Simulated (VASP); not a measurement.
# Zr2B (P6/mmm) in VASP: single point with PBE

Aim: the single point of Zr2B with PBE.

Program: VASP 6.6.1. These are calculated values, not measurements. Logs are shortened: lines on timing, memory, paths and dates and some standing lists are left out, and cuts for length are marked.

**1. The cell of the first run**

Symmetry: P6/mmm, No. 191, hexagonal system. The conventional cell has a = 4.521 Å, b = 4.521 Å, c = 2.831 Å, α = 90.00°, β = 90.00°, γ = 120.00°. Zr (site symmetry -6m2) has 5 Zr at 2.61 to 2.83 Å and 6 B at 2.97 Å within 3.4 Å. Within 3.7 Å of B (site symmetry 6/mmm) lie 2 B at 2.83 Å and 12 Zr at 2.97 Å.

The cell was generated, and may not be a known phase.

**2. Single point, PBE, collinear spin**

Contents of INCAR:

```
SYSTEM = Zr2B
PREC = Accurate
ENCUT = 500
EDIFF = 1E-6
ISMEAR = 0
SIGMA = 0.1
LREAL = .FALSE.
LASPH = .TRUE.
NELM = 200
ALGO = Normal
ISIF = 2
LWAVE = .FALSE.
LCHARG = .TRUE.
ISPIN = 2
MAGMOM = 1 1 0
LORBIT = 11
LMAXMIX = 4
GGA = PE
LELF = .TRUE.
LVHAR = .TRUE.
NBANDS = 24
GGA_COMPAT = .FALSE.
```

Contents of KPOINTS:

```
Automatic mesh
0
G
  6 6 6
  0 0 0
```

Contents of POSCAR:

```
Zr2B
1.0
    4.5212511242      0.0000000000      0.0000000000
   -2.2606255621      3.9155183305      0.0000000000
    0.0000000000      0.0000000000      2.8311626445
Zr B
2 1
Direct
    0.3333333333      0.6666666667      0.5000000000
    0.6666666667      0.3333333333      0.5000000000
    0.0000000000      0.0000000000      0.0000000000
```

Potentials or basis: VASP PAW PBE potentials, release 64 (Zr_sv, B).

The run is started by

```bash
$ cat potpaw_PBE.64/Zr_sv/POTCAR potpaw_PBE.64/B/POTCAR > POTCAR
$ mpirun -np 1 vasp_std > vasp.out
```

OUTCAR:

```text
SYSTEM = Zr2B
   PREC = Accurate
   ENCUT = 500
   EDIFF = 1E-6
   ISMEAR = 0
   LREAL = .FALSE.
   LASPH = .TRUE.
   NELM = 200
   ISIF = 2
   ISPIN = 2
   LORBIT = 11
   GGA = PE

 ion  position               nearest neighbor table
   1  0.333  0.667  0.500-   2 2.61   2 2.61   2 2.61   3 2.97   3 2.97   3 2.97   3 2.97   3 2.97
                             3 2.97   2 3.85   2 3.85   2 3.85   2 3.85   2 3.85   2 3.85
   2  0.667  0.333  0.500-   1 2.61   1 2.61   1 2.61   3 2.97   3 2.97   3 2.97   3 2.97   3 2.97
                             3 2.97   1 3.85   1 3.85   1 3.85   1 3.85   1 3.85   1 3.85
   3  0.000  0.000  0.000-   1 2.97   2 2.97   1 2.97   2 2.97   2 2.97   2 2.97   1 2.97   1 2.97
                             2 2.97   2 2.97   1 2.97   1 2.97

  LATTYP: Found a hexagonal cell.
 ALAT       =     4.5212511242
 C/A-ratio  =     0.6261900891

  Lattice vectors:

 A1 = (   4.5212511242,   0.0000000000,   0.0000000000)
 A2 = (  -2.2606255621,   3.9155183305,   0.0000000000)
 A3 = (   0.0000000000,   0.0000000000,   2.8311626445)

Analysis of symmetry for initial positions (statically):
=====================================================================
 Subroutine PRICEL returns:
 Original cell was already a primitive cell.

 Routine SETGRP: Setting up the symmetry group for a
 hexagonal supercell.

 Subroutine GETGRP returns: Found 24 space group operations
 (whereof 24 operations were pure point group operations)
 out of a pool of 24 trial point group operations.

The static configuration has the point symmetry D_6h.

Analysis of symmetry for dynamics (positions and initial velocities):
=====================================================================
 Subroutine PRICEL returns:
 Original cell was already a primitive cell.

 Routine SETGRP: Setting up the symmetry group for a
 hexagonal supercell.

 Subroutine GETGRP returns: Found 24 space group operations
 (whereof 24 operations were pure point group operations)
 out of a pool of 24 trial point group operations.

The dynamic configuration has the point symmetry D_6h.

Analysis of structural, dynamic, and magnetic symmetry:
=====================================================================
 Subroutine PRICEL returns:
 Original cell was already a primitive cell.

 Routine SETGRP: Setting up the symmetry group for a
 hexagonal supercell.

 Subroutine GETGRP returns: Found 24 space group operations
 (whereof 24 operations were pure point group operations)
 out of a pool of 24 trial point group operations.

The overall configuration has the point symmetry D_6h.

 Subroutine INISYM returns: Found 24 space group operations
 (whereof 24 operations are pure point group operations),
 and found     1 'primitive' translations

----------------------------------------------------------------------------------------

                                     Primitive cell

  volume of cell :      50.1202

  direct lattice vectors                    reciprocal lattice vectors
     4.521251124  0.000000000  0.000000000     0.221177717  0.127697014  0.000000000
    -2.260625562  3.915518330  0.000000000     0.000000000  0.255394028  0.000000000
     0.000000000  0.000000000  2.831162644     0.000000000  0.000000000  0.353211781

  length of vectors
     4.521251124  4.521251124  2.831162644     0.255394028  0.255394028  0.353211781

  position of ions in fractional coordinates (direct lattice)
     0.333333333  0.666666667  0.500000000
     0.666666667  0.333333333  0.500000000
     0.000000000  0.000000000  0.000000000

  ion indices of the primitive-cell ions
   primitive index   ion index
                 1           1
                 2           2
                 3           3

----------------------------------------------------------------------------------------

 KPOINTS: Automatic mesh

Automatic generation of k-mesh.
 Grid dimensions read from file:
 generate k-points for:    6    6    6

 Generating k-lattice:

  Cartesian coordinates                     Fractional coordinates (reciprocal lattice)
     0.036862953  0.021282836  0.000000000     0.166666667  0.000000000  0.000000000
     0.000000000  0.042565671  0.000000000     0.000000000  0.166666667  0.000000000
     0.000000000  0.000000000  0.058868630     0.000000000  0.000000000  0.166666667

  Length of vectors
     0.042565671  0.042565671  0.058868630

  Shift w.r.t. Gamma in fractional coordinates (k-lattice)
     0.000000000  0.000000000  0.000000000

 Subroutine IBZKPT returns following result:
 ===========================================

 Found     28 irreducible k-points:

 Following reciprocal coordinates:
            Coordinates               Weight
  0.000000  0.000000  0.000000      1.000000
  0.166667 -0.000000  0.000000      6.000000
  0.333333  0.000000  0.000000      6.000000
  0.500000 -0.000000  0.000000      3.000000
  0.166667  0.166667  0.000000      6.000000
  0.333333  0.166667  0.000000     12.000000
[... 16 lines left out ...]
  0.166667 -0.000000  0.500000      6.000000
  0.333333  0.000000  0.500000      6.000000
 [... further k-points ...]
   k-points           NKPTS =     28   k-points in BZ     NKDIM =     28   number of bands    NBANDS=     24
   number of dos      NEDOS =    301   number of ions     NIONS =      3
   total plane-waves  NPLWV =  31104
   dimension x,y,z NGX =    36 NGY =   36 NGZ =   24
   dimension x,y,z NGXF=    72 NGYF=   72 NGZF=   48
   ions per type =               2   1
   NGX,Y,Z   is equivalent  to a cutoff of  13.24, 13.24, 14.09 a.u.
   NGXF,Y,Z  is equivalent  to a cutoff of  26.47, 26.47, 28.19 a.u.
 SYSTEM =  Zr2B
   PREC   = accura    normal or accurate (medium, high low for compatibility)
   ISTART =      0    job   : 0-new  1-cont  2-samecut
   ICHARG =      2    charge: 1-file 2-atom 10-const
   ISPIN  =      2    spin polarized calculation?
   LNONCOLLINEAR =      F non collinear calculations
   LSORBIT =      F    spin-orbit coupling
   LASPH  =      T    aspherical Exc in radial PAW
   ENCUT  =  500.0 eV  36.75 Ry    6.06 a.u.   8.24  8.24  5.16*2*pi/ulx,y,z
   NELM   =    200;   NELMIN=  2; NELMDL= -5     # of ELM steps
   EDIFF  = 0.1E-05   stopping-criterion for ELM
   LREAL  =      F    real-space projection
   EDIFFG = 0.1E-04   stopping-criterion for IOM
   NSW    =      0    number of steps for IOM
   IBRION =     -1    ionic relax: 0-MD 1-quasi-New 2-CG
   NFREE  =      0    steps in history (QN), initial steepest desc. (CG)
   ISIF   =      2    stress and relaxation
   ISYM   =      2    0-nonsym 1-usesym 2-fastsym
   POTIM  = 0.5000    time-step for ionic-motion
   TEBEG  =    0.0;   TEEND  =   0.0 temperature during run
   PSTRESS=    0.0 pullay stress
   NELECT =      27.0000    total number of electrons
   NUPDOWN=      -1.0000    fix difference up-down
   EMIN   =  10.00;   EMAX   =-10.00  energy-range for DOS
   EFERMI =   0.00;   METHOD = LEGACY
   ISMEAR =     0;   SIGMA  =   0.10  broadening in eV -4-tet -1-fermi 0-gaus
   EFERMI_NEDOS =   21; number of points for ismear=-14 and -15
   IALGO  =     38    algorithm
   IMIX   =      4    mixing-type and parameters
     AMIX     =   0.40;   BMIX     =  1.00
     AMIX_MAG =   1.60;   BMIX_MAG =  1.00
  volume/ion in A,a.u.               =      16.71       112.74
  Fermi-wavevector in a.u.,A,eV,Ry     =   1.332064  2.517236 24.142113  1.774395
  Thomas-Fermi vector in A             =   2.461028
   LORBIT       =     11    0 simple, 1 ext, 2 COOP (PROOUT), +10 PAW based schemes
   GGA     = PE    functional components
   LHFCALC =     F    Hartree Fock is set to
   AEXX    =    0.0000 exact exchange contribution
   IVDW    =     0    specifies the selected vdW correction
   LEPSILON=     F    determine dielectric tensor
   LRPA    =     F    only Hartree local field effects (RPA)
 spin polarized calculation
 Gauss-broadening in eV      SIGMA  =   0.10
  energy-cutoff  :      500.00
  volume of cell :       50.12
 maximum number of plane-waves:      1301
 NGX is ok and might be reduce to    36
   NGX = 17   NGY = 17   NGZ = 11

 number of electron      27.0000000 magnetization       0.0003741

 Free energy of the ion-electron system (eV)
  ---------------------------------------------------
  ext. energy  EPLUGINS =         0.00000000
  ---------------------------------------------------
  free energy    TOTEN  =       -20.84508416 eV

  energy without entropy =      -20.82734666  energy(sigma->0) =      -20.83621541

 E-fermi :   9.2437     XC(G=0): -11.5540

 val. band max:        9.2187435511   @ k =   0.3333   0.3333   0.1667
 cond. band min:       9.2646858162   @ k =   0.1667  -0.0000   0.1667
 fundamental gap:      0.0459422651
 Fermi energy:         9.2436885076

 spin component 1

 k-point     1 :       0.0000    0.0000    0.0000
  band No.  band energies     occupation
      1     -39.5301      1.00000
      2     -38.8822      1.00000
      3     -18.3158      1.00000
      4     -18.3158      1.00000
      5     -16.7209      1.00000
      6     -16.5595      1.00000
[... 637 lines left out ...]
     23      17.7876      0.00000
     24      18.6642      0.00000

 [... further k-points ...]

 spin component 2

 k-point     1 :       0.0000    0.0000    0.0000
  band No.  band energies     occupation
      1     -39.5300      1.00000
      2     -38.8822      1.00000
      3     -18.3156      1.00000
      4     -18.3156      1.00000
      5     -16.7209      1.00000
      6     -16.5594      1.00000
[... 637 lines left out ...]
     23      17.7876      0.00000
     24      18.6644      0.00000

 [... further k-points ...]

------------------------ aborting loop because EDIFF is reached ----------------------------------------

  FORCE on cell =-STRESS in cart. coord.  units (eV):
  Direction    XX          YY          ZZ          XY          YZ          ZX
  --------------------------------------------------------------------------------------
  -------------------------------------------------------------------------------------
  Total        0.0861791      0.0861791      0.0174769      0.0000000      0.0000000      0.0000000
  in kB        2.7548604      2.7548604      0.5586792      0.0000000      0.0000000      0.0000000
  external PRESSURE =       2.0228000 kB  Pullay stress =       0.0000000 kB

 VOLUME and BASIS-vectors are now :
 -----------------------------------------------------------------------------
  energy-cutoff  :      500.00
  volume of cell :       50.12
      direct lattice vectors                 reciprocal lattice vectors
     4.521251124  0.000000000  0.000000000     0.221177717  0.127697014  0.000000000
    -2.260625562  3.915518330  0.000000000     0.000000000  0.255394028  0.000000000
     0.000000000  0.000000000  2.831162644     0.000000000  0.000000000  0.353211781

 POSITION                                       TOTAL-FORCE (eV/Angst)
 -----------------------------------------------------------------------------------
     -0.00000      2.61035      1.41558        -0.000000      0.000000      0.000000
      2.26063      1.30517      1.41558         0.000000      0.000000     -0.000000
      0.00000      0.00000      0.00000        -0.000000      0.000000     -0.000000
 -----------------------------------------------------------------------------------
    total drift:                                0.000000     -0.000000     -0.000000

  FREE ENERGIE OF THE ION-ELECTRON SYSTEM (eV)
  ---------------------------------------------------
  free  energy   TOTEN  =       -20.8450841562 eV

  energy  without entropy=      -20.8273466596  energy(sigma->0) =      -20.83621541

 total charge

# of ion       s       p       d       tot
------------------------------------------
    1        2.209   5.940   2.031  10.180
    2        2.209   5.940   2.031  10.180
    3        0.655   0.773   0.000   1.428
--------------------------------------------------
tot          5.073  12.653   4.062  21.788

 magnetization (x)

# of ion       s       p       d       tot
------------------------------------------
    1        0.000  -0.000   0.000   0.000
    2        0.000  -0.000   0.000   0.000
    3       -0.000  -0.000   0.000  -0.000
--------------------------------------------------
tot          0.000  -0.000   0.000   0.000
```

Run time: 75 s. Hardware: 1 thread of Intel Xeon (Emerald Rapids), shared host; peak memory 0.22 GiB.

What came out:

| Item | Value |
| --- | --- |
| Free energy | -20.8451 eV |
| Pressure | 0.2 GPa |
| Net moment | 0.00 μB per cell |
| Valence electrons inside the program's atomic spheres | Zr 10.18; B 1.43 |

Stress tensor (GPa, compression positive):
```
0.28 0.00 0.00
0.00 0.28 0.00
0.00 0.00 0.06
```

Caveat: the k points lie up to 0.37 Å⁻¹ apart.
